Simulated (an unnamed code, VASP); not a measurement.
**One calculation of Sr3Ti2O7, two programs**

```
Sr O Ti
1.0
     3.90000    0.00000    0.00000
     0.00000    3.90000    0.00000
     0.00000    0.00000   21.80000
Sr O Ti
3 7 2
Cartesian
  0.0000 0.0000 7.1272
  0.0000 0.0000 10.9000
  0.0000 0.0000 14.6728
  1.9500 1.9500 6.9293
  0.0000 1.9500 8.9027
  1.9500 0.0000 8.9027
  1.9500 1.9500 10.9000
  0.0000 1.9500 12.8973
  1.9500 0.0000 12.8973
  1.9500 1.9500 14.8707
  1.9500 1.9500 8.8679
  1.9500 1.9500 12.9321
```

Alike in both runs: functional PBE; k mesh 8 × 8 × 1; occupations gaussian, width 0.03 eV; no spin polarisation.

The unnamed code relaxed the structure, and its values are those at the end. VASP's run is a single point on that final structure, the one shown.

|  | VASP | unnamed code |
| --- | --- | --- |
| version | VASP 6.6.1 | unnamed code |
| potentials or method | VASP PAW PBE potentials, release 64 (Sr_sv, O, Ti_sv) | scalar-relativistic, plane waves, PAW |
| plane-wave cutoff (eV) | 520 | 420 |
| valence electrons in the cell | 96 | 96 |

The unnamed code gave:

| Quantity | Value |
| --- | --- |
| gap on the k mesh at the Fermi level (eV) | 2.02 |
| least direct gap on the mesh (eV) | 2.19 |
| rms of the force components (eV/Å) | 0.002 |

What did VASP give for the same quantities?

gap on the k mesh at the Fermi level (eV): 1.99; least direct gap on the mesh (eV): 2.17; rms of the force components (eV/Å): 0.021.

The unnamed code's warnings: xc potential rough in thin density.

How long it took:

|  | unnamed code | VASP |
| --- | --- | --- |
| wall time | 52 s | not given |
| run on | 4 threads | 1 core |
| processor | Intel Xeon Platinum 8488C (Sapphire Rapids) | virtual AMD Turin |
| launch command | `dft run input.yaml --threads 4 --pin off --max-ram 10240MiB --backend cpu --events-out ev --progress --plain --runs-dir out` | `mpirun -np 1 vasp_std > vasp.out` |

Each time is that of a single run on a host shared with other jobs, which can slow it. The unnamed code's time covers its whole relaxation, of 6 steps. The unnamed code was a development build. These times show the scale of the cost.
